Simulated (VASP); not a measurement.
# CuI in VASP: a series of runs

CuI is run at these levels: PBE, PBE+D4; tasks: single point.

All numbers are computed with VASP 6.6.1; they aren't measurements. Logs are shortened: lines on timing, memory, paths and dates and some standing lists are left out, and cuts for length are marked.

## Step 1: The cell of the first run

It takes space group F-43m (No. 216, cubic). Conventional cell: a = 6.063 Å, b = 6.063 Å, c = 6.063 Å, α = 90.00°, β = 90.00°, γ = 90.00°. Within 3.5 Å of I (site symmetry -43m) lie 4 Cu at 2.63 Å. Within 3.5 Å of Cu (site symmetry -43m) lie 4 I at 2.63 Å.

## Step 2: Single point, PBE

Contents of INCAR:

```
PREC = Accurate
ENCUT = 600
EDIFF = 1E-6
ISMEAR = -5
SIGMA = 0.05
LREAL = F
LASPH = T
NELM = 120
ALGO = Normal
ISIF = 2
LWAVE = F
LCHARG = F
GGA = PE
NBANDS = 16
GGA_COMPAT = F
```

Contents of KPOINTS:

```
regular mesh
0
Gamma
  8 8 8
```

Contents of POSCAR:

```
CuI
1.0
    0.0000000000      3.0315000000      3.0315000000
    3.0315000000      0.0000000000      3.0315000000
    3.0315000000      3.0315000000      0.0000000000
I Cu
1 1
Direct
    0.0000000000      0.0000000000      0.0000000000
    0.7500000000      0.7500000000      0.7500000000
```

Potentials or basis: VASP PAW PBE potentials, release 64 (I, Cu).

On the command line:

```console
$ cat potpaw_PBE.64/I/POTCAR potpaw_PBE.64/Cu/POTCAR > POTCAR
$ mpirun -np 1 vasp_std > vasp.out
```

OUTCAR:

```text
PREC = Accurate
   ENCUT = 600
   EDIFF = 1E-6
   ISMEAR = -5
   LREAL = F
   LASPH = T
   NELM = 120
   ISIF = 2
   GGA = PE

 ion  position               nearest neighbor table
   1  0.000  0.000  0.000-   2 2.63   2 2.63   2 2.63   2 2.63
   2  0.750  0.750  0.750-   1 2.63   1 2.63   1 2.63   1 2.63

  LATTYP: Found a face centered cubic cell.
 ALAT       =     6.0630000000

  Lattice vectors:

 A1 = (   0.0000000000,   3.0315000000,   3.0315000000)
 A2 = (   3.0315000000,   0.0000000000,   3.0315000000)
 A3 = (   3.0315000000,   3.0315000000,   0.0000000000)

Analysis of symmetry for initial positions (statically):
=====================================================================
 Subroutine PRICEL returns:
 Original cell was already a primitive cell.

 Routine SETGRP: Setting up the symmetry group for a
 face centered cubic supercell.

 Subroutine GETGRP returns: Found 24 space group operations
 (whereof 24 operations were pure point group operations)
 out of a pool of 48 trial point group operations.

The static configuration has the point symmetry T_d .

Analysis of symmetry for dynamics (positions and initial velocities):
=====================================================================
 Subroutine PRICEL returns:
 Original cell was already a primitive cell.

 Routine SETGRP: Setting up the symmetry group for a
 face centered cubic supercell.

 Subroutine GETGRP returns: Found 24 space group operations
 (whereof 24 operations were pure point group operations)
 out of a pool of 48 trial point group operations.

The dynamic configuration has the point symmetry T_d .

 Subroutine INISYM returns: Found 24 space group operations
 (whereof 24 operations are pure point group operations),
 and found     1 'primitive' translations

----------------------------------------------------------------------------------------

                                     Primitive cell

  volume of cell :      55.7189

  direct lattice vectors                    reciprocal lattice vectors
     0.000000000  3.031500000  3.031500000    -0.164934851  0.164934851  0.164934851
     3.031500000  0.000000000  3.031500000     0.164934851 -0.164934851  0.164934851
     3.031500000  3.031500000  0.000000000     0.164934851  0.164934851 -0.164934851

  length of vectors
     4.287188414  4.287188414  4.287188414     0.285675541  0.285675541  0.285675541

  position of ions in fractional coordinates (direct lattice)
     0.000000000  0.000000000  0.000000000
     0.750000000  0.750000000  0.750000000

  ion indices of the primitive-cell ions
   primitive index   ion index
                 1           1
                 2           2

----------------------------------------------------------------------------------------

 KPOINTS: regular mesh

Automatic generation of k-mesh.
 Grid dimensions read from file:
 generate k-points for:    8    8    8

 Generating k-lattice:

  Cartesian coordinates                     Fractional coordinates (reciprocal lattice)
    -0.020616856  0.020616856  0.020616856     0.125000000  0.000000000  0.000000000
     0.020616856 -0.020616856  0.020616856     0.000000000  0.125000000  0.000000000
     0.020616856  0.020616856 -0.020616856     0.000000000  0.000000000  0.125000000

  Length of vectors
     0.035709443  0.035709443  0.035709443

  Shift w.r.t. Gamma in fractional coordinates (k-lattice)
     0.000000000  0.000000000  0.000000000

 TETIRR: Found     76 inequivalent tetrahedra from     3072

 Subroutine IBZKPT returns following result:
 ===========================================

 Found     29 irreducible k-points:

 Following reciprocal coordinates:
            Coordinates               Weight
  0.000000  0.000000  0.000000      1.000000
  0.125000  0.000000  0.000000      8.000000
  0.250000  0.000000  0.000000      8.000000
  0.375000  0.000000  0.000000      8.000000
  0.500000  0.000000  0.000000      4.000000
  0.125000  0.125000  0.000000      6.000000
[... 16 lines left out ...]
  0.500000  0.250000  0.125000     48.000000
 -0.375000  0.250000  0.125000     24.000000
 [... further k-points ...]
   k-points           NKPTS =     29   k-points in BZ     NKDIM =     29   number of bands    NBANDS=     16
   number of dos      NEDOS =    301   number of ions     NIONS =      2
   total plane-waves  NPLWV =  46656
   dimension x,y,z NGX =    36 NGY =   36 NGZ =   36
   dimension x,y,z NGXF=    72 NGYF=   72 NGZF=   72
   ions per type =               1   1
   NGX,Y,Z   is equivalent  to a cutoff of  13.96, 13.96, 13.96 a.u.
   NGXF,Y,Z  is equivalent  to a cutoff of  27.92, 27.92, 27.92 a.u.
 SYSTEM =  unknown system
   PREC   = accura    normal or accurate (medium, high low for compatibility)
   ISTART =      0    job   : 0-new  1-cont  2-samecut
   ICHARG =      2    charge: 1-file 2-atom 10-const
   ISPIN  =      1    spin polarized calculation?
   LNONCOLLINEAR =      F non collinear calculations
   LSORBIT =      F    spin-orbit coupling
   LASPH  =      T    aspherical Exc in radial PAW
   ENCUT  =  600.0 eV  44.10 Ry    6.64 a.u.   8.56  8.56  8.56*2*pi/ulx,y,z
   NELM   =    120;   NELMIN=  2; NELMDL= -5     # of ELM steps
   EDIFF  = 0.1E-05   stopping-criterion for ELM
   LREAL  =      F    real-space projection
   EDIFFG = 0.1E-04   stopping-criterion for IOM
   NSW    =      0    number of steps for IOM
   IBRION =     -1    ionic relax: 0-MD 1-quasi-New 2-CG
   NFREE  =      0    steps in history (QN), initial steepest desc. (CG)
   ISIF   =      2    stress and relaxation
   ISYM   =      2    0-nonsym 1-usesym 2-fastsym
   POTIM  = 0.5000    time-step for ionic-motion
   TEBEG  =    0.0;   TEEND  =   0.0 temperature during run
   PSTRESS=    0.0 pullay stress
   NELECT =      18.0000    total number of electrons
   NUPDOWN=      -1.0000    fix difference up-down
   EMIN   =  10.00;   EMAX   =-10.00  energy-range for DOS
   EFERMI =   0.00;   METHOD = LEGACY
   ISMEAR =    -5;   SIGMA  =   0.05  broadening in eV -4-tet -1-fermi 0-gaus
   EFERMI_NEDOS =   21; number of points for ismear=-14 and -15
   IALGO  =     38    algorithm
   IMIX   =      4    mixing-type and parameters
     AMIX     =   0.40;   BMIX     =  1.00
     AMIX_MAG =   1.60;   BMIX_MAG =  1.00
  volume/ion in A,a.u.               =      27.86       188.00
  Fermi-wavevector in a.u.,A,eV,Ry     =   1.123306  2.122741 17.168055  1.261816
  Thomas-Fermi vector in A             =   2.259971
   LORBIT       =      0    0 simple, 1 ext, 2 COOP (PROOUT), +10 PAW based schemes
   GGA     = PE    functional components
   LHFCALC =     F    Hartree Fock is set to
   AEXX    =    0.0000 exact exchange contribution
   IVDW    =     0    specifies the selected vdW correction
   LEPSILON=     F    determine dielectric tensor
   LRPA    =     F    only Hartree local field effects (RPA)
 non-spin polarized calculation
 Fermi weights with tetrahedron method with Bloechl corrections
  energy-cutoff  :      600.00
  volume of cell :       55.72
 maximum number of plane-waves:      1880
 NGX is ok and might be reduce to    36
   NGX = 17   NGY = 17   NGZ = 17

 number of electron      18.0000006 magnetization

 Free energy of the ion-electron system (eV)
  ---------------------------------------------------
  ext. energy  EPLUGINS =         0.00000000
  ---------------------------------------------------
  free energy    TOTEN  =        -5.56196619 eV

  energy without entropy =       -5.56196619  energy(sigma->0) =       -5.56196619

 E-fermi :   4.4442     XC(G=0):  -8.9371

 val. band max:        4.4303574465   @ k =   0.0000   0.0000   0.0000
 cond. band min:       5.5736342577   @ k =   0.0000   0.0000   0.0000
 fundamental gap:      1.1432768112
 Fermi energy:         4.4441585324

 k-point     1 :       0.0000    0.0000    0.0000
  band No.  band energies     occupation
      1      -9.5800      2.00000
      2       0.7919      2.00000
      3       0.7919      2.00000
      4       0.7919      2.00000
      5       2.5799      2.00000
      6       2.5799      2.00000
[... 8 lines left out ...]
     15      14.0074      0.00000
     16      14.0074      0.00000

 k-point     2 :       0.1250    0.0000    0.0000
  band No.  band energies     occupation
      1      -9.5076      2.00000
      2       0.4962      2.00000
      3       0.7975      2.00000
      4       0.7975      2.00000
      5       2.5738      2.00000
      6       2.5738      2.00000
[... 8 lines left out ...]
     15      13.3519      0.00000
     16      13.3652      0.00000

 k-point     3 :       0.2500    0.0000    0.0000
  band No.  band energies     occupation
      1      -9.3222      2.00000
      2      -0.2041      2.00000
      3       0.8081      2.00000
      4       0.8081      2.00000
      5       2.5708      2.00000
      6       2.5708      2.00000
[... 8 lines left out ...]
     15      13.1509      0.00000
     16      13.3536      0.00000

 k-point     4 :       0.3750    0.0000    0.0000
  band No.  band energies     occupation
      1      -9.1190      2.00000
      2      -0.8782      2.00000
      3       0.8138      2.00000
      4       0.8138      2.00000
      5       2.5904      2.00000
      6       2.5904      2.00000
[... 8 lines left out ...]
     15      14.0653      0.00000
     16      14.0653      0.00000
[... 324 lines left out ...]
 k-point    22 :       0.3750    0.2500    0.1250
  band No.  band energies     occupation
      1      -9.1785      2.00000
      2      -0.4051      2.00000
      3       0.5751      2.00000
      4       0.7927      2.00000
      5       2.5108      2.00000
      6       2.6169      2.00000
[... 8 lines left out ...]
     15      14.7020      0.00000
     16      15.7512      0.00000

 k-point    23 :       0.5000    0.2500    0.1250
  band No.  band energies     occupation
      1      -9.0097      2.00000
      2      -0.7458      2.00000
      3       0.3508      2.00000
      4       0.7783      2.00000
      5       2.5337      2.00000
      6       2.5951      2.00000
[... 8 lines left out ...]
     15      15.0742      0.00000
     16      15.9061      0.00000

 k-point    24 :      -0.3750    0.2500    0.1250
  band No.  band energies     occupation
      1      -8.9358      2.00000
      2      -0.8909      2.00000
      3       0.2534      2.00000
      4       0.7652      2.00000
      5       2.5161      2.00000
      6       2.5912      2.00000
[... 8 lines left out ...]
     15      15.1785      0.00000
     16      15.7349      0.00000

 [... further k-points ...]
[... 5 lines left out ...]
  --------------------------------------------------------------------------------------
  -------------------------------------------------------------------------------------
  Total        0.1013282      0.1013282      0.1013282      0.0000000      0.0000000     -0.0000000
  in kB        2.9136566      2.9136566      2.9136566      0.0000000      0.0000000     -0.0000000
  external PRESSURE =       2.9136566 kB  Pullay stress =       0.0000000 kB

 VOLUME and BASIS-vectors are now :
 -----------------------------------------------------------------------------
  energy-cutoff  :      600.00
  volume of cell :       55.72
      direct lattice vectors                 reciprocal lattice vectors
     0.000000000  3.031500000  3.031500000    -0.164934851  0.164934851  0.164934851
     3.031500000  0.000000000  3.031500000     0.164934851 -0.164934851  0.164934851
     3.031500000  3.031500000  0.000000000     0.164934851  0.164934851 -0.164934851

 POSITION                                       TOTAL-FORCE (eV/Angst)
 -----------------------------------------------------------------------------------
      0.00000      0.00000      0.00000        -0.000000     -0.000000     -0.000000
      4.54725      4.54725      4.54725         0.000000      0.000000      0.000000
 -----------------------------------------------------------------------------------
    total drift:                               -0.000000     -0.000000     -0.000000

  FREE ENERGIE OF THE ION-ELECTRON SYSTEM (eV)
  ---------------------------------------------------
  free  energy   TOTEN  =        -5.5619661881 eV

  energy  without entropy=       -5.5619661881  energy(sigma->0) =       -5.56196619
```

Run time: 56 s. Hardware: 1 thread of Intel Xeon 8259CL, shared host; peak memory 0.22 GiB.

What came out:

| Item | Value |
| --- | --- |
| Free energy | -5.5620 eV |
| Pressure | 0.3 GPa |
| Band gap on the k mesh | 1.14 eV |

Levels at points of the mesh, in eV from the valence-band top:
```tsv
k point	band 6	band 7	band 8	band 9	band 10	band 11	band 12	band 13
(0.00, 0.00, 0.00)	-1.85	0.00	0.00	0.00	1.14	4.87	4.87	4.87
(0.50, 0.00, 0.00)	-1.82	-1.78	-0.71	-0.71	2.16	5.41	5.41	7.40
(0.50, 0.50, 0.00)	-1.79	-1.76	-1.50	-1.50	2.72	2.91	9.19	9.76
```

Caveat: spin-orbit coupling is left out, which moves the levels of the heavy elements. PBE gaps usually lie below the measured ones, often by a third to a half.

## Step 3: Single point, PBE+D4, non-collinear spin, zero start, spin-orbit coupling

Contents of INCAR:

```
SYSTEM = CuI
PREC = Accurate ; ENCUT = 520
EDIFF = 1E-6 ; ISMEAR = 1
SIGMA = 0.025 ; LREAL = .FALSE.
LASPH = .TRUE. ; NELM = 200
ALGO = Normal ; ISIF = 2
LWAVE = .FALSE. ; LCHARG = .FALSE.
LNONCOLLINEAR = .TRUE. ; MAGMOM = 0 0 0 0 0 0
LORBIT = 11 ; LSORBIT = .TRUE.
GGA_COMPAT = .FALSE. ; LORBMOM = .TRUE.
LMAXMIX = 4 ; GGA = PE
IVDW = 13 ; ISYM = -1
NBANDS = 30
```

Contents of KPOINTS:

```
Automatic mesh
0
G
  5 5 5
  0 0 0
```

Contents of POSCAR:

```
CuI
1.0
    0.0000000000      3.0315000000      3.0315000000
    3.0315000000      0.0000000000      3.0315000000
    3.0315000000      3.0315000000      0.0000000000
I Cu
1 1
Direct
    0.0002807191      0.0002470724     -0.0005366980
    0.7494395514      0.7495061851      0.7510720765
```

Potentials or basis: VASP PAW PBE potentials, release 64 (I, Cu).

On the command line:

```console
$ cat potpaw_PBE.64/I/POTCAR potpaw_PBE.64/Cu/POTCAR > POTCAR
$ mpirun -np 1 vasp_ncl > vasp.out
```

It took 9.9 min on 1 thread of Intel Xeon 8259CL, shared host; peak memory 0.52 GiB.

Results (log left out):

* Free energy: -6.4144 eV
* Pressure: -1.5 GPa
* Largest force: 0.014 eV/Å
* Net moment: 0.00 μB per cell
* Valence electrons inside the program's atomic spheres: I 4.31; Cu 9.92
* Dispersion energy per atom: -0.365 eV

Forces in eV/Å, atoms in the order of the input:
```
I    0.006  0.006 -0.012
Cu  -0.006 -0.006  0.012
```

Moments on the atoms (μB; x, y, z):
```
I   0.00 0.00 0.00
Cu  0.00 0.00 0.00
```
